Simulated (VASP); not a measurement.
A run of VASP 6.6.1:

INCAR

```
  ALGO = Normal
  EDIFF = 1E-6
  ENCUT = 520
  GGA = PE
  ISIF = 2
  ISMEAR = 0
  LASPH = T
  LCHARG = T
  LELF = T
  LREAL = F
  LVHAR = T
  LWAVE = F
  NBANDS = 24
  NELM = 80
  PREC = Accurate
  SIGMA = 0.01
```

File KPOINTS:

```
k-points
0
Gamma
  6 6 6
```

Contents of POSCAR:

```
BaCaS2
1.0
    2.1373611144      1.2340060148      7.0418321899
   -2.1373611144      1.2340060148      7.0418321899
    0.0000000000     -2.4680120295      7.0418321899
Ca Ba S
1 1 2
Direct
    1.0000000000      0.0000000000      0.0000000000
    0.5000000000      0.5000000000      0.5000000000
    0.2590901373      0.2590901373      0.2590901373
    0.7409098627      0.7409098627      0.7409098627
```

Potentials or basis: VASP PAW PBE potentials, release 64 (Ca_sv, Ba_sv, S).

Run with:

```console
$ cat potpaw_PBE.64/Ca_sv/POTCAR potpaw_PBE.64/Ba_sv/POTCAR potpaw_PBE.64/S/POTCAR > POTCAR
$ mpirun -np 1 vasp_std > vasp.out
```

Hardware: 1 thread of Intel(R) Xeon(R) Platinum 8559C (Emerald Rapids) (shared host).

Q: How long does it take, and how much memory?

A: Wall time 2.9 min on 1 thread of Intel(R) Xeon(R) Platinum 8559C (Emerald Rapids), on a shared host, peak memory 0.45 GiB. Counts: scf iterations 14, k points 32.
